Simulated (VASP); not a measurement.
# Zn: single point with PBE

Crystal: Zn.

```
Zn
1.0
    -1.56580    1.56580    1.56580
     1.56580   -1.56580    1.56580
     1.56580    1.56580   -1.56580
Zn
1
Direct
  0.00000 0.00000 0.00000
```

This isn't the form of Zn at room conditions, which is hcp.

```
Program                 : VASP 6.6.1
Task                    : single point
Functional              : PBE
Potentials or basis     : VASP PAW PBE potentials, release 64 (Zn)
Cutoff                  : 520 eV
k mesh                  : 18 × 18 × 18
Occupations             : gaussian, width 0.05 eV
Spin                    : non-collinear spin, zero start, spin-orbit coupling
Starting moments        : [[0.0, 0.0, 0.0]] μB
Dipole correction       : no
k mesh for the DOS      : 27 × 27 × 27
Occupations for the DOS : tetrahedron
Further INCAR settings  : ALGO = Normal; EDIFF = 1e-06; NBANDS = 23
```

* Net moment: 0.00 μB per cell
* Valence electrons inside the program's atomic spheres: Zn 10.74

Moments on the atoms (μB; x, y, z):
```
Zn  0.00 0.00 0.00
```

Wall time 2.1 min on 1 thread of Intel(R) Xeon(R) 6975P-C (Granite Rapids) (shared host), peak memory 0.45 GiB.
